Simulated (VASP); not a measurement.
# Rb2Pt (P1) in VASP: relaxation of cell and atoms with PBE

Aim: the relaxation of cell and atoms of Rb2Pt with PBE.

All numbers are computed with VASP 6.6.1; they aren't measurements. Logs are shortened: lines on timing, memory, paths and dates and some standing lists are left out, and cuts for length are marked.

## 1. The cell of the first run

The typed cell holds 6 atoms: a = 5.187 Å, b = 5.106 Å, c = 11.955 Å, α = 88.67°, β = 90.15°, γ = 120.12°.

## 2. Relaxation of cell and atoms, PBE

The input, INCAR:

```
PREC = Accurate
ENCUT = 600
EDIFF = 1E-6
ISMEAR = 0
SIGMA = 0.1
LREAL = False
LASPH = True
NELM = 80
ALGO = Normal
ISIF = 3
LWAVE = False
LCHARG = False
GGA = PE
IBRION = 2
NSW = 80
EDIFFG = -0.025
```

The input, KPOINTS:

```
regular mesh
0
Gamma
  3 3 1
```

The input, POSCAR:

```
Rb2Pt
1.0
    5.1872201239      0.0184481004     -0.0071106293
   -2.5776335383      4.4073092715      0.0598711478
   -0.0162484641      0.1485949876     11.9536250636
Rb Pt
4 2
Direct
    0.7245648569      0.3938249334      0.3737458539
    0.6988212538      0.2957039291      0.8750025019
    0.2710880460      0.6463959030      0.1273218610
    0.3596165070      0.6821366520      0.6154721849
   -0.0430288477     -0.0273801973     -0.0087956626
   -0.0110618160      0.0093187797      0.5172532608
```

Potentials or basis: VASP PAW PBE potentials, release 64 (Rb_sv, Pt).

The run is started by

```console
cat potpaw_PBE.64/Rb_sv/POTCAR potpaw_PBE.64/Pt/POTCAR > POTCAR
mpirun -np 1 vasp_std > vasp.out
```

OUTCAR:

```text
PREC = Accurate
   ENCUT = 600
   EDIFF = 1E-6
   ISMEAR = 0
   LREAL = False
   LASPH = True
   NELM = 80
   ISIF = 3
   GGA = PE
   IBRION = 2
   NSW = 80
   EDIFFG = -0.025

 ion  position               nearest neighbor table
   1  0.725  0.394  0.374-   6 3.26   6 3.35   6 3.70   3 3.82   4 4.08   4 4.14   4 4.22   3 4.33
                             3 4.50
   2  0.699  0.296  0.875-   5 2.92   5 3.35   5 3.61   3 4.00   3 4.15   4 4.17   4 4.27   4 4.45
                             3 4.64
   3  0.271  0.646  0.127-   5 3.27   5 3.43   5 3.47   1 3.82   2 4.00   2 4.15   1 4.33   1 4.50
                             2 4.64
   4  0.360  0.682  0.615-   6 3.05   6 3.23   6 3.31   1 4.08   1 4.14   2 4.17   1 4.22   2 4.27
                             2 4.45
   5  0.957  0.973  0.991-   2 2.92   3 3.27   2 3.35   3 3.43   3 3.47   2 3.61
   6  0.989  0.009  0.517-   4 3.05   4 3.23   1 3.26   4 3.31   1 3.35   1 3.70

  LATTYP: Found a triclinic cell.
 ALAT       =     5.1380982995
 B/A-ratio  =     1.7466751521
 C/A-ratio  =     3.0947747427
 COS(alpha) =     0.0004498962
 COS(beta)  =     0.3281488270
 COS(gamma) =     0.8678337390

  Lattice vectors:

 A1 = (  -2.6095865856,  -4.4257573719,  -0.0527605185)
 A2 = (  -7.7968067095,  -4.4442054723,  -0.0456498892)
 A3 = (   5.1715155407,  -8.9632135306, -12.0733673592)

Analysis of symmetry for initial positions (statically):
=====================================================================
 Subroutine PRICEL returns:
 Original cell was already a primitive cell.

 Routine SETGRP: Setting up the symmetry group for a
 triclinic supercell.

 Subroutine GETGRP returns: Found  1 space group operations
 (whereof  1 operations were pure point group operations)
 out of a pool of  2 trial point group operations.

The static configuration has the point symmetry C_1 .

Analysis of symmetry for dynamics (positions and initial velocities):
=====================================================================
 Subroutine PRICEL returns:
 Original cell was already a primitive cell.

 Routine SETGRP: Setting up the symmetry group for a
 triclinic supercell.

 Subroutine GETGRP returns: Found  1 space group operations
 (whereof  1 operations were pure point group operations)
 out of a pool of  2 trial point group operations.

The dynamic configuration has the point symmetry C_1 .

 Subroutine INISYM returns: Found  1 space group operations
 (whereof  1 operations are pure point group operations),
 and found     1 'primitive' translations

[... 86 lines left out ...]
   IBRION =      2    ionic relax: 0-MD 1-quasi-New 2-CG
   NFREE  =      1    steps in history (QN), initial steepest desc. (CG)
   ISIF   =      3    stress and relaxation
   ISYM   =      2    0-nonsym 1-usesym 2-fastsym
   POTIM  = 0.5000    time-step for ionic-motion
   TEBEG  =    0.0;   TEEND  =   0.0 temperature during run
   PSTRESS=    0.0 pullay stress
   NELECT =      56.0000    total number of electrons
   NUPDOWN=      -1.0000    fix difference up-down
   EMIN   =  10.00;   EMAX   =-10.00  energy-range for DOS
   EFERMI =   0.00;   METHOD = LEGACY
   ISMEAR =     0;   SIGMA  =   0.10  broadening in eV -4-tet -1-fermi 0-gaus
   EFERMI_NEDOS =   21; number of points for ismear=-14 and -15
   IALGO  =     38    algorithm
   IMIX   =      4    mixing-type and parameters
     AMIX     =   0.40;   BMIX     =  1.00
     AMIX_MAG =   1.60;   BMIX_MAG =  1.00
  volume/ion in A,a.u.               =      45.63       307.95
  Fermi-wavevector in a.u.,A,eV,Ry     =   0.964548  1.822732 12.658228  0.930354
  Thomas-Fermi vector in A             =   2.094189
   LORBIT       =      0    0 simple, 1 ext, 2 COOP (PROOUT), +10 PAW based schemes
   GGA     = PE    functional components
   LHFCALC =     F    Hartree Fock is set to
   AEXX    =    0.0000 exact exchange contribution
   IVDW    =     0    specifies the selected vdW correction
   LEPSILON=     F    determine dielectric tensor
   LRPA    =     F    only Hartree local field effects (RPA)
 conjugate gradient relaxation of ions
 non-spin polarized calculation
 Gauss-broadening in eV      SIGMA  =   0.10
  energy-cutoff  :      600.00
  volume of cell :      273.80
 maximum number of plane-waves:      9149
 NGX is ok and might be reduce to    42
   NGX = 21   NGY = 21   NGZ = 47

--------------------------------------- Ionic step        1  -------------------------------------------

 number of electron      56.0000000 magnetization

 Free energy of the ion-electron system (eV)
  ---------------------------------------------------
  ext. energy  EPLUGINS =         0.00000000
  ---------------------------------------------------
  free energy    TOTEN  =       -14.76140487 eV

  energy without entropy =      -14.76129184  energy(sigma->0) =      -14.76134835

------------------------ aborting loop because EDIFF is reached ----------------------------------------

  FORCE on cell =-STRESS in cart. coord.  units (eV):
  Direction    XX          YY          ZZ          XY          YZ          ZX
  --------------------------------------------------------------------------------------
  -------------------------------------------------------------------------------------
  Total        1.0528347      0.6496498      0.1965581     -0.2201337     -0.2355979      0.8229976
  in kB        6.1607025      3.8014509      1.1501671     -1.2881206     -1.3786100      4.8158019
  external PRESSURE =       3.7041068 kB  Pullay stress =       0.0000000 kB
[... 101 lines left out ...]
  FREE ENERGIE OF THE ION-ELECTRON SYSTEM (eV)
  ---------------------------------------------------
  free  energy   TOTEN  =       -14.9310729437 eV

  energy  without entropy=      -14.9308765623  energy(sigma->0) =      -14.93097475

[... ionic steps 4 to 15 ...]

--------------------------------------- Ionic step       16  -------------------------------------------

 number of electron      55.9999999 magnetization

------------------------ aborting loop because EDIFF is reached ----------------------------------------
[... 75 lines left out ...]
--------------------------------------- Ionic step       18  -------------------------------------------

 number of electron      55.9999998 magnetization

 Free energy of the ion-electron system (eV)
  ---------------------------------------------------
  ext. energy  EPLUGINS =         0.00000000
  ---------------------------------------------------
  free energy    TOTEN  =       -15.06121563 eV

  energy without entropy =      -15.06120186  energy(sigma->0) =      -15.06120874

 E-fermi :   0.4779     XC(G=0):  -6.6845

 val. band max:        0.1708435808   @ k =   0.0000   0.3333   0.0000
 cond. band min:       0.7404591519   @ k =   0.0000   0.0000   0.0000
 fundamental gap:      0.5696155712
 Fermi energy:         0.4778526014

 k-point     1 :       0.0000    0.0000    0.0000
  band No.  band energies     occupation
      1     -26.7755      2.00000
      2     -26.7683      2.00000
      3     -26.7397      2.00000
      4     -26.7328      2.00000
      5     -11.1464      2.00000
      6     -11.0535      2.00000
[... 202 lines left out ...]
  FREE ENERGIE OF THE ION-ELECTRON SYSTEM (eV)
  ---------------------------------------------------
  free  energy   TOTEN  =       -15.0612156301 eV

  energy  without entropy=      -15.0612018563  energy(sigma->0) =      -15.06120874

 reached required accuracy - stopping structural energy minimisation
```

Wall time 21 min (1 thread of Intel Xeon 8259CL, shared host); peak memory 0.47 GiB.

Results:

```
Free energy                           : -15.0612 eV
Relaxed volume                        : 49.75 Å³/atom
Relaxed cell                          : a = 5.209 Å, b = 5.160 Å, c = 12.786 Å, α = 90.62°, β = 86.43°, γ = 119.50°
Space group after relaxing (to 0.1 Å) : P-1 (No. 2)
Energy gained by relaxing             : 50.0 meV/atom
Ionic steps                           : 18
Pressure after relaxing               : 0.1 GPa
Largest force after relaxing          : 0.020 eV/Å
Band gap on the k mesh                : 0.57 eV (least direct gap 0.58 eV)
```

Forces in eV/Å, atoms in the order of the input:
```
Rb  -0.016  0.005 -0.011
Rb   0.010 -0.014 -0.001
Rb   0.009  0.001 -0.002
Rb   0.003 -0.004 -0.007
Pt  -0.007  0.008  0.003
Pt   0.000  0.005  0.019
```

The path:
```csv
step,energy change (eV),largest force (eV/Å),pressure (GPa),volume (Å³)
1,0.0000,0.6574,0.37,273.80
2,-0.0788,0.4557,0.09,277.99
3,-0.1697,0.3080,-0.53,290.59
4,-0.2252,0.2119,-0.23,282.96
5,-0.2516,0.1307,0.26,273.01
6,-0.2671,0.1302,0.15,275.81
7,-0.2734,0.1333,0.03,279.24
8,-0.2798,0.0926,0.00,280.77
9,-0.2855,0.0486,-0.06,284.15
10,-0.2888,0.0315,0.09,282.60
11,-0.2888,0.0339,0.11,282.39
12,-0.2916,0.0389,0.04,285.97
13,-0.2920,0.0501,0.00,288.10
14,-0.2946,0.0463,-0.02,291.03
15,-0.2964,0.0496,-0.04,295.83
16,-0.2981,0.0340,0.10,295.80
17,-0.2982,0.0339,0.09,295.80
18,-0.2998,0.0203,0.06,298.50
```

Final structure:
```
Rb Pt
1.0
     5.20619    0.03618    0.17676
    -2.57243    4.47332   -0.03221
     0.36162    0.13960   12.78038
Rb Pt
4 2
Direct
  0.70029 0.36670 0.39368
  0.66726 0.31268 0.88781
  0.30009 0.63184 0.10704
  0.33215 0.68987 0.61264
  0.98321 0.96929 0.99693
  0.01699 0.02962 0.50190
```

Caveat: the k points lie up to 0.49 Å⁻¹ apart in the final cell; spin-orbit coupling is left out, which moves the levels of the heavy elements; an odd mesh through Γ misses points on the zone boundary, where band edges can lie.
